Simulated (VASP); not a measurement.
# BaTiO3 (Pm-3m) in VASP: further runs

Runs on BaTiO3. Level: LDA. Tasks: single point.

Everything below comes from runs of VASP 6.6.1. Logs are shortened: lines on timing, memory, paths and dates and some standing lists are left out, and cuts for length are marked.

## (1) The cell of the first run

The structure is cubic, space group Pm-3m (No. 221). The conventional cell has a = 4.049 Å, b = 4.049 Å, c = 4.049 Å, α = 90.00°, β = 90.00°, γ = 90.00°. Ba (site symmetry m-3m) has 12 O at 2.86 Å and 8 Ti at 3.51 Å within 3.8 Å. Within 2.7 Å of Ti (site symmetry m-3m) lie 6 O at 2.02 Å. O (site symmetry 4/mmm) has 2 Ti at 2.02 Å within 2.7 Å.

## (2) Single point, LDA (13.28 Å³/atom)

File INCAR:

```
  ALGO = Normal
  EDIFF = 1E-6
  ENCUT = 1340
  GGA_COMPAT = False
  ISIF = 2
  ISMEAR = 0
  LASPH = True
  LCHARG = True
  LELF = True
  LREAL = False
  LVHAR = True
  LWAVE = False
  NBANDS = 28
  NELM = 120
  PREC = Accurate
  SIGMA = 0.02
```

File KPOINTS:

```
k-points
0
Gamma
  8 8 8
```

File POSCAR:

```
BaTiO3
1.0
    4.0491573765      0.0000000000      0.0000000000
    0.0000000000      4.0491573765      0.0000000000
    0.0000000000      0.0000000000      4.0491573765
Ba Ti O
1 1 3
Direct
    0.0000000000      0.0000000000      0.0000000000
    0.5000000000      0.5000000000      0.5000000000
    0.5000000000      0.5000000000      0.0000000000
    0.0000000000      0.5000000000      0.5000000000
    0.5000000000      0.0000000000      0.5000000000
```

Potentials or basis: VASP PAW LDA potentials, release 64 (Ba_sv, Ti_sv, O_h).

Launch:

```console
$ cat potpaw_LDA.64/Ba_sv/POTCAR potpaw_LDA.64/Ti_sv/POTCAR potpaw_LDA.64/O_h/POTCAR > POTCAR
$ mpirun -np 1 vasp_std > vasp.out
```

OUTCAR:

```text
EDIFF = 1E-6
   ENCUT = 1340
   ISIF = 2
   ISMEAR = 0
   LASPH = True
   LREAL = False
   NELM = 120
   PREC = Accurate

 ion  position               nearest neighbor table
   1  0.000  0.000  0.000-   3 2.86   4 2.86   5 2.86   4 2.86   5 2.86   3 2.86   4 2.86   4 2.86
                             3 2.86   5 2.86   5 2.86   3 2.86   2 3.51   2 3.51   2 3.51   2 3.51
   2  0.500  0.500  0.500-   3 2.02   4 2.02   5 2.02   3 2.02   5 2.02   4 2.02   1 3.51   1 3.51
                             1 3.51   1 3.51   1 3.51   1 3.51   1 3.51   1 3.51
   3  0.500  0.500  0.000-   2 2.02   2 2.02   1 2.86   1 2.86   1 2.86   1 2.86
   4  0.000  0.500  0.500-   2 2.02   2 2.02   1 2.86   1 2.86   1 2.86   1 2.86
   5  0.500  0.000  0.500-   2 2.02   2 2.02   1 2.86   1 2.86   1 2.86   1 2.86

  LATTYP: Found a simple cubic cell.
 ALAT       =     4.0491573765

  Lattice vectors:

 A1 = (   4.0491573765,   0.0000000000,   0.0000000000)
 A2 = (   0.0000000000,   4.0491573765,   0.0000000000)
 A3 = (   0.0000000000,   0.0000000000,   4.0491573765)

Analysis of symmetry for initial positions (statically):
=====================================================================
 Subroutine PRICEL returns:
 Original cell was already a primitive cell.

 Routine SETGRP: Setting up the symmetry group for a
 simple cubic supercell.

 Subroutine GETGRP returns: Found 48 space group operations
 (whereof 48 operations were pure point group operations)
 out of a pool of 48 trial point group operations.

The static configuration has the point symmetry O_h .

Analysis of symmetry for dynamics (positions and initial velocities):
=====================================================================
 Subroutine PRICEL returns:
 Original cell was already a primitive cell.

 Routine SETGRP: Setting up the symmetry group for a
 simple cubic supercell.

 Subroutine GETGRP returns: Found 48 space group operations
 (whereof 48 operations were pure point group operations)
 out of a pool of 48 trial point group operations.

The dynamic configuration has the point symmetry O_h .

 Subroutine INISYM returns: Found 48 space group operations
 (whereof 48 operations are pure point group operations),
 and found     1 'primitive' translations

----------------------------------------------------------------------------------------

                                     Primitive cell

  volume of cell :      66.3887

  direct lattice vectors                    reciprocal lattice vectors
     4.049157377  0.000000000  0.000000000     0.246964963  0.000000000  0.000000000
     0.000000000  4.049157377  0.000000000     0.000000000  0.246964963  0.000000000
     0.000000000  0.000000000  4.049157377     0.000000000  0.000000000  0.246964963

  length of vectors
     4.049157377  4.049157377  4.049157377     0.246964963  0.246964963  0.246964963

  position of ions in fractional coordinates (direct lattice)
     0.000000000  0.000000000  0.000000000
     0.500000000  0.500000000  0.500000000
     0.500000000  0.500000000  0.000000000
     0.000000000  0.500000000  0.500000000
     0.500000000  0.000000000  0.500000000

  ion indices of the primitive-cell ions
   primitive index   ion index
                 1           1
                 2           2
                 3           3
                 4           4
                 5           5

----------------------------------------------------------------------------------------

 KPOINTS: k-points

Automatic generation of k-mesh.
 Grid dimensions read from file:
 generate k-points for:    8    8    8

 Generating k-lattice:

  Cartesian coordinates                     Fractional coordinates (reciprocal lattice)
     0.030870620  0.000000000  0.000000000     0.125000000  0.000000000  0.000000000
     0.000000000  0.030870620  0.000000000     0.000000000  0.125000000  0.000000000
     0.000000000  0.000000000  0.030870620     0.000000000  0.000000000  0.125000000

  Length of vectors
     0.030870620  0.030870620  0.030870620

  Shift w.r.t. Gamma in fractional coordinates (k-lattice)
     0.000000000  0.000000000  0.000000000

 Subroutine IBZKPT returns following result:
 ===========================================

 Found     35 irreducible k-points:

 Following reciprocal coordinates:
            Coordinates               Weight
  0.000000  0.000000  0.000000      1.000000
  0.125000  0.000000  0.000000      6.000000
  0.250000  0.000000  0.000000      6.000000
  0.375000  0.000000  0.000000      6.000000
  0.500000  0.000000  0.000000      3.000000
  0.125000  0.125000  0.000000     12.000000
[... 16 lines left out ...]
  0.375000  0.375000  0.125000     24.000000
  0.500000  0.375000  0.125000     24.000000
 [... further k-points ...]
   k-points           NKPTS =     35   k-points in BZ     NKDIM =     35   number of bands    NBANDS=     28
   number of dos      NEDOS =    301   number of ions     NIONS =      5
   total plane-waves  NPLWV = 110592
   dimension x,y,z NGX =    48 NGY =   48 NGZ =   48
   dimension x,y,z NGXF=    96 NGYF=   96 NGZF=   96
   ions per type =               1   1   3
   NGX,Y,Z   is equivalent  to a cutoff of  19.71, 19.71, 19.71 a.u.
   NGXF,Y,Z  is equivalent  to a cutoff of  39.41, 39.41, 39.41 a.u.
 SYSTEM =  unknown system
   PREC   = accura    normal or accurate (medium, high low for compatibility)
   ISTART =      0    job   : 0-new  1-cont  2-samecut
   ICHARG =      2    charge: 1-file 2-atom 10-const
   ISPIN  =      1    spin polarized calculation?
   LNONCOLLINEAR =      F non collinear calculations
   LSORBIT =      F    spin-orbit coupling
   LASPH  =      T    aspherical Exc in radial PAW
   ENCUT  = 1340.0 eV  98.49 Ry    9.92 a.u.  12.09 12.09 12.09*2*pi/ulx,y,z
   NELM   =    120;   NELMIN=  2; NELMDL= -5     # of ELM steps
   EDIFF  = 0.1E-05   stopping-criterion for ELM
   LREAL  =      F    real-space projection
   EDIFFG = 0.1E-04   stopping-criterion for IOM
   NSW    =      0    number of steps for IOM
   IBRION =     -1    ionic relax: 0-MD 1-quasi-New 2-CG
   NFREE  =      0    steps in history (QN), initial steepest desc. (CG)
   ISIF   =      2    stress and relaxation
   ISYM   =      2    0-nonsym 1-usesym 2-fastsym
   POTIM  = 0.5000    time-step for ionic-motion
   TEBEG  =    0.0;   TEEND  =   0.0 temperature during run
   PSTRESS=    0.0 pullay stress
   NELECT =      40.0000    total number of electrons
   NUPDOWN=      -1.0000    fix difference up-down
   EMIN   =  10.00;   EMAX   =-10.00  energy-range for DOS
   EFERMI =   0.00;   METHOD = LEGACY
   ISMEAR =     0;   SIGMA  =   0.02  broadening in eV -4-tet -1-fermi 0-gaus
   EFERMI_NEDOS =   21; number of points for ismear=-14 and -15
   IALGO  =     38    algorithm
   IMIX   =      4    mixing-type and parameters
     AMIX     =   0.40;   BMIX     =  1.00
     AMIX_MAG =   1.60;   BMIX_MAG =  1.00
  volume/ion in A,a.u.               =      13.28        89.60
  Fermi-wavevector in a.u.,A,eV,Ry     =   1.382707  2.612937 26.012689  1.911879
  Thomas-Fermi vector in A             =   2.507373
   LORBIT       =      0    0 simple, 1 ext, 2 COOP (PROOUT), +10 PAW based schemes
   GGA     = CA    functional components
   LHFCALC =     F    Hartree Fock is set to
   AEXX    =    0.0000 exact exchange contribution
   IVDW    =     0    specifies the selected vdW correction
   LEPSILON=     F    determine dielectric tensor
   LRPA    =     F    only Hartree local field effects (RPA)
 non-spin polarized calculation
 Gauss-broadening in eV      SIGMA  =   0.02
  energy-cutoff  :     1340.00
  volume of cell :       66.39
 maximum number of plane-waves:      7441
   NGX = 25   NGY = 25   NGZ = 25

 number of electron      39.9999997 magnetization

 Free energy of the ion-electron system (eV)
  ---------------------------------------------------
  ext. energy  EPLUGINS =         0.00000000
  ---------------------------------------------------
  free energy    TOTEN  =       -43.99820127 eV

  energy without entropy =      -43.99820127  energy(sigma->0) =      -43.99820127

 E-fermi :   3.7900     XC(G=0): -11.5652

 val. band max:        3.6013515308   @ k =   0.5000   0.5000   0.5000
 cond. band min:       5.1980508568   @ k =   0.0000   0.0000   0.0000
 fundamental gap:      1.5966993261
 Fermi energy:         3.7900062875

 k-point     1 :       0.0000    0.0000    0.0000
  band No.  band energies     occupation
      1     -52.4227      2.00000
      2     -29.0175      2.00000
      3     -29.0175      2.00000
      4     -29.0175      2.00000
      5     -21.1303      2.00000
      6     -12.8928      2.00000
[... 20 lines left out ...]
     27       8.4589      0.00000
     28      10.4291      0.00000

 k-point     2 :       0.1250    0.0000    0.0000
  band No.  band energies     occupation
      1     -52.4225      2.00000
      2     -29.0241      2.00000
      3     -29.0172      2.00000
      4     -29.0172      2.00000
      5     -21.1156      2.00000
      6     -12.8972      2.00000
[... 20 lines left out ...]
     27       8.7585      0.00000
     28      10.8004      0.00000

 k-point     3 :       0.2500    0.0000    0.0000
  band No.  band energies     occupation
      1     -52.4222      2.00000
      2     -29.0401      2.00000
      3     -29.0166      2.00000
      4     -29.0166      2.00000
      5     -21.0797      2.00000
      6     -12.9493      2.00000
[... 20 lines left out ...]
     27       9.5440      0.00000
     28      11.7702      0.00000

 k-point     4 :       0.3750    0.0000    0.0000
  band No.  band energies     occupation
      1     -52.4219      2.00000
      2     -29.0559      2.00000
      3     -29.0160      2.00000
      4     -29.0160      2.00000
      5     -21.0433      2.00000
      6     -13.0411      2.00000
[... 578 lines left out ...]
     27      11.6843      0.00000
     28      11.8527      0.00000

 k-point    23 :       0.3750    0.3750    0.1250
  band No.  band energies     occupation
      1     -52.4211      2.00000
      2     -29.0534      2.00000
      3     -29.0531      2.00000
      4     -29.0209      2.00000
      5     -20.9721      2.00000
      6     -12.6029      2.00000
[... 20 lines left out ...]
     27      11.5916      0.00000
     28      12.2347      0.00000

 k-point    24 :       0.5000    0.3750    0.1250
  band No.  band energies     occupation
      1     -52.4209      2.00000
      2     -29.0596      2.00000
      3     -29.0528      2.00000
      4     -29.0207      2.00000
      5     -20.9615      2.00000
      6     -12.5445      2.00000
[... 20 lines left out ...]
     27      11.5366      0.00000
     28      12.3397      0.00000

 [... further k-points ...]
[... 5 lines left out ...]
  --------------------------------------------------------------------------------------
  -------------------------------------------------------------------------------------
  Total       -5.1798894     -5.1798894     -5.1798894     -0.0000000     -0.0000000      0.0000000
  in kB     -125.0077955   -125.0077955   -125.0077955     -0.0000000     -0.0000000      0.0000000
  external PRESSURE =    -125.0077955 kB  Pullay stress =       0.0000000 kB

 VOLUME and BASIS-vectors are now :
 -----------------------------------------------------------------------------
  energy-cutoff  :     1340.00
  volume of cell :       66.39
      direct lattice vectors                 reciprocal lattice vectors
     4.049157377  0.000000000  0.000000000     0.246964963  0.000000000  0.000000000
     0.000000000  4.049157377  0.000000000     0.000000000  0.246964963  0.000000000
     0.000000000  0.000000000  4.049157377     0.000000000  0.000000000  0.246964963

 POSITION                                       TOTAL-FORCE (eV/Angst)
 -----------------------------------------------------------------------------------
      0.00000      0.00000      0.00000         0.000000      0.000000      0.000000
      2.02458      2.02458      2.02458         0.000000      0.000000      0.000000
      2.02458      2.02458      0.00000         0.000000      0.000000      0.000000
      0.00000      2.02458      2.02458         0.000000      0.000000      0.000000
      2.02458      0.00000      2.02458         0.000000      0.000000      0.000000
 -----------------------------------------------------------------------------------
    total drift:                                0.000000     -0.000000     -0.000000

  FREE ENERGIE OF THE ION-ELECTRON SYSTEM (eV)
  ---------------------------------------------------
  free  energy   TOTEN  =       -43.9982012658 eV

  energy  without entropy=      -43.9982012658  energy(sigma->0) =      -43.99820127
```

It took 3.4 min on 1 thread of Intel Xeon Platinum 8488C (Sapphire Rapids), shared host; peak memory 0.47 GiB.

What came out:

| Quantity | Value |
| --- | --- |
| Free energy | -43.9982 eV |
| Pressure | -12.5 GPa |
| Band gap on the k mesh | 1.60 eV (least direct gap 1.77 eV) |

Caveat: the cell stands under tension; spin-orbit coupling is left out, which moves the levels of the heavy elements.

## (3) Single point, LDA (12.91 Å³/atom)

This run uses another cell than the first one, of 12.91 Å³/atom.

File INCAR:

```
PREC     = Accurate       # precision mode
ENCUT    = 1340           # plane-wave cutoff, eV
EDIFF    = 1E-6           # SCF threshold, eV
ISMEAR   = 0              # smearing method
SIGMA    = 0.02           # smearing width, eV
LREAL    = F              # projectors in reciprocal space
LASPH    = T              # aspherical terms in the spheres
NELM     = 120            # most SCF steps
ALGO     = Normal         # electronic algorithm
ISIF     = 2              # what is computed and relaxed
LWAVE    = F              # write WAVECAR
LCHARG   = F              # write CHGCAR
NBANDS   = 28             # bands
GGA_COMPAT= F
```

File KPOINTS:

```
regular mesh
0
Gamma
  8 8 8
```

Edit POSCAR of step 2 so:

```diff
@@ -2,5 +2,5 @@
 1.0
-    4.0491573765      0.0000000000      0.0000000000
-    0.0000000000      4.0491573765      0.0000000000
-    0.0000000000      0.0000000000      4.0491573765
+    4.0116630255      0.0000000000      0.0000000000
+    0.0000000000      4.0116630255      0.0000000000
+    0.0000000000      0.0000000000      4.0116630255
 Ba Ti O
```

Potentials or basis: VASP PAW LDA potentials, release 64 (Ba_sv, Ti_sv, O_h).

Launch:

```console
$ cat potpaw_LDA.64/Ba_sv/POTCAR potpaw_LDA.64/Ti_sv/POTCAR potpaw_LDA.64/O_h/POTCAR > POTCAR
$ mpirun -np 1 vasp_std > vasp.out
```

Wall time 3.5 min (1 thread of Intel Xeon Platinum 8259CL at 2.50GHz (Skylake/Cascade Lake), shared host); peak memory 0.46 GiB.

It converged, with:

```yaml
Free_energy: -44.1120 eV
Pressure: -8.3 GPa
Band_gap_on_the_k_mesh: 1.65 eV (least direct gap 1.80 eV)
```

Levels at points of the mesh, in eV from the valence-band top:
```
           k point  band 18  band 19  band 20  band 21  band 22  band 23
(0.00, 0.00, 0.00)    -0.15    -0.15    -0.15     1.65     1.65     1.65
(0.50, 0.00, 0.00)    -1.85    -0.72    -0.72     1.81     3.43     3.43
(0.50, 0.50, 0.00)    -0.87    -0.87    -0.09     3.44     3.44     3.84
(0.50, 0.50, 0.50)     0.00     0.00     0.00     4.10     4.10     4.10
```

Caveat: the cell stands under tension; spin-orbit coupling is left out, which moves the levels of the heavy elements.
